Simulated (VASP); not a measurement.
# BP (F-43m) in VASP: notebook, part 2 of 2

VASP 6.6.1. Earlier steps stand in the parts before.

### 3 G0W0 quasiparticle levels, PBEsol

File POSCAR:

```
BP
1.0
    0.0000000000      2.2683156689      2.2683156689
    2.2683156689      0.0000000000      2.2683156689
    2.2683156689      2.2683156689      0.0000000000
B P
1 1
Direct
    0.0000000000      0.0000000000      0.0000000000
    0.2500000000      0.2500000000      0.2500000000
```

File INCAR.step1:

```
SYSTEM = BP
ALGO     = Normal         ! electronic algorithm
EDIFF    = 1E-8           ! SCF threshold, eV
ENCUT    = 500            ! plane-wave cutoff, eV
GGA      = PS             ! functional
ISMEAR   = 0              ! smearing method
LASPH    = .True.         ! aspherical terms in the spheres
LCHARG   = .False.        ! write CHGCAR
LREAL    = .False.        ! projectors in reciprocal space
LWAVE    = .True.         ! write WAVECAR
NELM     = 80             ! most SCF steps
PREC     = Accurate       ! precision mode
SIGMA    = 0.01           ! smearing width, eV
```

File INCAR.step2:

```
SYSTEM = BP
ALGO     = Exact          ! electronic algorithm
EDIFF    = 1E-8           ! SCF threshold, eV
ENCUT    = 500            ! plane-wave cutoff, eV
GGA      = PS             ! functional
ISMEAR   = 0              ! smearing method
ISTART   = 1            
LASPH    = .True.         ! aspherical terms in the spheres
LCHARG   = .False.        ! write CHGCAR
LOPTICS  = .True.         ! frequency-dependent dielectric function
LREAL    = .False.        ! projectors in reciprocal space
LWAVE    = .True.         ! write WAVECAR
NBANDS   = 35             ! bands
NELM     = 1              ! most SCF steps
PREC     = Accurate       ! precision mode
SIGMA    = 0.01           ! smearing width, eV
```

File INCAR.step3:

```
SYSTEM = BP
ALGO     = EVGW0          ! electronic algorithm
EDIFF    = 1E-8           ! SCF threshold, eV
ENCUT    = 500            ! plane-wave cutoff, eV
ENCUTGW  = 60             ! cutoff of the response function
GGA      = PS             ! functional
ISMEAR   = 0              ! smearing method
ISTART   = 1            
LASPH    = .True.         ! aspherical terms in the spheres
LCHARG   = .False.        ! write CHGCAR
LREAL    = .False.        ! projectors in reciprocal space
LWAVE    = .False.        ! write WAVECAR
NBANDS   = 35             ! bands
NBANDSGW = 12           
NELMGW   = 1            
NOMEGA   = 48             ! frequency points
PREC     = Accurate       ! precision mode
PRECFOCK = Fast         
SIGMA    = 0.01           ! smearing width, eV
```

File KPOINTS:

```
k-points
0
Gamma
  6 6 6
  0 0 0
```

Potentials or basis: VASP PAW PBE potentials, release 64 (B_GW, P_GW).

Launch:

```console
$ cat potpaw_PBE.64/B_GW/POTCAR potpaw_PBE.64/P_GW/POTCAR > POTCAR
$ cp INCAR.step1 INCAR
$ mpirun -np 1 vasp_std > vasp.out
$ cp INCAR.step2 INCAR
$ mpirun -np 1 vasp_std > vasp.out
$ cp INCAR.step3 INCAR
$ mpirun -np 1 vasp_std > vasp.out
```

OUTCAR:

```text
SYSTEM = BP
   EDIFF = 1E-8
   ENCUT = 500
   ENCUTGW = 60
   GGA = PS
   ISMEAR = 0
   ISTART = 1
   LASPH = .True.
   LREAL = .False.
   NELMGW = 1
   PREC = Accurate
   PRECFOCK = Fast

 ion  position               nearest neighbor table
   1  0.000  0.000  0.000-   2 1.96   2 1.96   2 1.96   2 1.96
   2  0.250  0.250  0.250-   1 1.96   1 1.96   1 1.96   1 1.96

  LATTYP: Found a face centered cubic cell.
 ALAT       =     4.5366313378

  Lattice vectors:

 A1 = (   0.0000000000,   2.2683156689,   2.2683156689)
 A2 = (   2.2683156689,   0.0000000000,   2.2683156689)
 A3 = (   2.2683156689,   2.2683156689,   0.0000000000)

Analysis of symmetry for initial positions (statically):
=====================================================================
 Subroutine PRICEL returns:
 Original cell was already a primitive cell.

 Routine SETGRP: Setting up the symmetry group for a
 face centered cubic supercell.

 Subroutine GETGRP returns: Found 24 space group operations
 (whereof 24 operations were pure point group operations)
 out of a pool of 48 trial point group operations.

The static configuration has the point symmetry T_d .

Analysis of symmetry for dynamics (positions and initial velocities):
=====================================================================
 Subroutine PRICEL returns:
 Original cell was already a primitive cell.

 Routine SETGRP: Setting up the symmetry group for a
 face centered cubic supercell.

 Subroutine GETGRP returns: Found 24 space group operations
 (whereof 24 operations were pure point group operations)
 out of a pool of 48 trial point group operations.

The dynamic configuration has the point symmetry T_d .

 Subroutine INISYM returns: Found 24 space group operations
 (whereof 24 operations are pure point group operations),
 and found     1 'primitive' translations

----------------------------------------------------------------------------------------

                                     Primitive cell

  volume of cell :      23.3421

  direct lattice vectors                    reciprocal lattice vectors
     0.000000000  2.268315669  2.268315669    -0.220427874  0.220427874  0.220427874
     2.268315669  0.000000000  2.268315669     0.220427874 -0.220427874  0.220427874
     2.268315669  2.268315669  0.000000000     0.220427874  0.220427874 -0.220427874

  length of vectors
     3.207882783  3.207882783  3.207882783     0.381792277  0.381792277  0.381792277

  position of ions in fractional coordinates (direct lattice)
     0.000000000  0.000000000  0.000000000
     0.250000000  0.250000000  0.250000000

  ion indices of the primitive-cell ions
   primitive index   ion index
                 1           1
                 2           2

----------------------------------------------------------------------------------------

 KPOINTS: k-points

Automatic generation of k-mesh.
 Grid dimensions read from file:
 generate k-points for:    6    6    6

 Generating k-lattice:

  Cartesian coordinates                     Fractional coordinates (reciprocal lattice)
    -0.036737979  0.036737979  0.036737979     0.166666667  0.000000000  0.000000000
     0.036737979 -0.036737979  0.036737979     0.000000000  0.166666667  0.000000000
     0.036737979  0.036737979 -0.036737979     0.000000000  0.000000000  0.166666667

  Length of vectors
     0.063632046  0.063632046  0.063632046

  Shift w.r.t. Gamma in fractional coordinates (k-lattice)
     0.000000000  0.000000000  0.000000000

 Subroutine IBZKPT returns following result:
 ===========================================

 Found     16 irreducible k-points:

 Following reciprocal coordinates:
            Coordinates               Weight
  0.000000  0.000000  0.000000      1.000000
  0.166667  0.000000  0.000000      8.000000
  0.333333  0.000000  0.000000      8.000000
  0.500000  0.000000  0.000000      4.000000
  0.166667  0.166667  0.000000      6.000000
  0.333333  0.166667  0.000000     24.000000
[... 8 lines left out ...]
 -0.333333  0.333333  0.166667     24.000000
 -0.333333  0.500000  0.166667     12.000000
   k-points           NKPTS =     16   k-points in BZ     NKDIM =    216   number of bands    NBANDS=     35
   number of dos      NEDOS =    301   number of ions     NIONS =      2
   total plane-waves  NPLWV =  13824
   dimension x,y,z NGX =    24 NGY =   24 NGZ =   24
   dimension x,y,z NGXF=    48 NGYF=   48 NGZF=   48
   ions per type =               1   1
   NGX,Y,Z   is equivalent  to a cutoff of  12.44, 12.44, 12.44 a.u.
   NGXF,Y,Z  is equivalent  to a cutoff of  24.88, 24.88, 24.88 a.u.
 SYSTEM =  BP
   PREC   = accura    normal or accurate (medium, high low for compatibility)
   ISTART =      1    job   : 0-new  1-cont  2-samecut
   ICHARG =      0    charge: 1-file 2-atom 10-const
   ISPIN  =      1    spin polarized calculation?
   LNONCOLLINEAR =      F non collinear calculations
   LSORBIT =      F    spin-orbit coupling
   LASPH  =      T    aspherical Exc in radial PAW
   ENCUT  =  500.0 eV  36.75 Ry    6.06 a.u.   5.85  5.85  5.85*2*pi/ulx,y,z
   NELM   =     60;   NELMIN=  2; NELMDL=  0     # of ELM steps
   EDIFF  = 0.1E-07   stopping-criterion for ELM
   LREAL  =      F    real-space projection
   EDIFFG = 0.1E-06   stopping-criterion for IOM
   NSW    =      0    number of steps for IOM
   IBRION =     -1    ionic relax: 0-MD 1-quasi-New 2-CG
   NFREE  =      0    steps in history (QN), initial steepest desc. (CG)
   ISIF   =      0    stress and relaxation
   ISYM   =      3    0-nonsym 1-usesym 2-fastsym
   POTIM  = 0.5000    time-step for ionic-motion
   TEBEG  =    0.0;   TEEND  =   0.0 temperature during run
   PSTRESS=    0.0 pullay stress
   NELECT =       8.0000    total number of electrons
   NUPDOWN=      -1.0000    fix difference up-down
   EMIN   =  10.00;   EMAX   =-10.00  energy-range for DOS
   EFERMI =   0.00;   METHOD = LEGACY
   ISMEAR =     0;   SIGMA  =   0.01  broadening in eV -4-tet -1-fermi 0-gaus
   EFERMI_NEDOS =   21; number of points for ismear=-14 and -15
   IALGO  =     38    algorithm
   IMIX   =      4    mixing-type and parameters
     AMIX     =   0.40;   BMIX     =  1.00
     AMIX_MAG =   1.60;   BMIX_MAG =  1.00
  volume/ion in A,a.u.               =      11.67        78.76
  Fermi-wavevector in a.u.,A,eV,Ry     =   1.145666  2.164995 17.858333  1.312550
  Thomas-Fermi vector in A             =   2.282353
   LORBIT       =      0    0 simple, 1 ext, 2 COOP (PROOUT), +10 PAW based schemes
   GGA     = PS    functional components
   LHFCALC =     T    Hartree Fock is set to
   PRECFOCK=fast      Normal, Fast or Accurate (Low or Medium for compatibility)
   ENCUT4O =  -1.0   cutoff for four orbital integrals eV
   NKREDX  =     1    reduce k-point grid by
   NKREDY  =     1    reduce k-point grid by
   NKREDZ  =     1    reduce k-point grid by
   AEXX    =    1.0000 exact exchange contribution
   HFSCREEN=    0.0000 screening length (either q_TF or 0.3 A-1)
   HFSCREENC=   0.0000 screening length for correlation (either q_TF or 0.3 A-1)
   ENCUTFOCK=  -1.0 apply spherical cutoff to Coloumb kernel
   IVDW    =     0    specifies the selected vdW correction
   LEPSILON=     F    determine dielectric tensor
   LRPA    =     F    only Hartree local field effects (RPA)
   LRPAFORCE           =     F    calculate RPA forces
   ENCUTGW             =  60.0    cutoff for response function in eV
   ENCUTGWSOFT         =  48.0    soft cutoff for Coulomb kernel in GW response function in eV
   ENCUTLF             =  -1.0    cutoff for local field effects
   NELMGW              =     1    number of iterations in solving QP/BSE equation
   NELMHF              =     1    number of iterations in the inner HF iteration
   NKREDLFX            =     1    NKREDLFY  =   1   NKREDLFZ  =   1
 non-spin polarized calculation
 Gauss-broadening in eV      SIGMA  =   0.01
  energy-cutoff  :      500.00
  volume of cell :       23.34
 maximum number of plane-waves:       609
  NGX = 14; NGY = 14; NGZ = 14
   NGX = 11   NGY = 11   NGZ = 11
 maximum number of plane-waves:        28
 NGX is ok and might be reduce to    10

 QP shifts <psi_nk| G(iteration)W_0 |psi_nk>: iteration 1
 for sc-GW calculations column KS-energies equals QP-energies in previous step
 and V_xc(KS)=  KS-energies - (<T + V_ion + V_H > + <T+V_H+V_ion>^1  + <V_x>^1)

 k-point   1 :       0.0000    0.0000    0.0000
  band No.  KS-energies  QP-energies   sigma(KS)   V_xc(KS)     V^pw_x(r,r')   Z            occupation Imag(sigma)

      1      -8.3889      -8.7860     -12.6401     -12.0736     -20.4560       0.7010       2.0000       1.4537
      2       7.1127       7.1633     -13.2051     -13.2690     -14.8766       0.7921       2.0000       0.0632
      3       7.1127       7.1633     -13.2051     -13.2690     -14.8766       0.7921       2.0000       0.0632
      4       7.1127       7.1633     -13.2051     -13.2690     -14.8766       0.7921       2.0000       0.0632
      5      10.4761      11.2950     -11.0849     -12.1232      -7.1477       0.7887       0.0000      -0.0840
      6      10.4761      11.2950     -11.0849     -12.1232      -7.1477       0.7887       0.0000      -0.0840
      7      10.4761      11.2950     -11.0849     -12.1232      -7.1477       0.7887       0.0000      -0.0840
      8      14.4814      15.3685     -11.5567     -12.7235      -6.1822       0.7603       0.0000      -0.1850
      9      18.3807      18.7806      -9.2826      -9.7924      -3.4128       0.7844       0.0000      -0.3813
     10      19.0955      20.1057     -10.5135     -11.8098      -4.9748       0.7794       0.0000      -0.3267
     11      19.0955      20.1057     -10.5135     -11.8098      -4.9748       0.7794       0.0000      -0.3267
     12      22.6297      23.2615      -9.3323     -10.1478      -2.8356       0.7748       0.0000      -0.7729
[... 228 lines left out ...]
      1      -3.3008      -3.5065     -13.0827     -12.7997     -19.0431       0.7267       2.0000       0.6619
      2      -1.1157      -1.4863     -13.0471     -12.5336     -18.2492       0.7215       2.0000       0.4135
      3       1.7536       1.4527     -12.3678     -11.9682     -15.6171       0.7532       2.0000       0.1558
      4       1.8724       1.5851     -12.3552     -11.9741     -15.5679       0.7538       2.0000       0.1540
      5      10.8494      11.5384     -10.5443     -11.4184      -6.2408       0.7883       0.0000      -0.1003
      6      11.4506      12.1694     -10.4761     -11.3847      -6.1013       0.7910       0.0000      -0.1027
      7      16.1772      17.1119     -11.0337     -12.2717      -5.1855       0.7550       0.0000      -0.2833
      8      16.8223      17.7914     -10.9614     -12.2348      -5.1317       0.7610       0.0000      -0.3000
      9      19.9267      21.0025     -11.0755     -12.5030      -4.5331       0.7536       0.0000      -0.5181
     10      23.1219      24.2249     -10.7651     -12.2235      -3.9164       0.7563       0.0000      -0.7240
     11      23.5074      24.6108     -11.3592     -12.8175      -4.5396       0.7567       0.0000      -0.7756
     12      27.4723      28.3962     -10.7351     -11.9629      -3.7351       0.7525       0.0000      -1.0843
```

Wall time 2.9 min (1 thread of Intel Xeon 8259CL, shared host); peak memory 0.29 GiB.

Results:

```yaml
Band_gap_on_the_k_mesh_mean-field_level: 1.22 eV, indirect (least direct gap 3.36 eV)
Quasiparticle_gap: 1.70 eV
Least_direct_quasiparticle_gap: 4.13 eV
```

Caveat: bands, screening cutoff and mesh are small and nothing is extrapolated, so the quasiparticle values aren't converged.
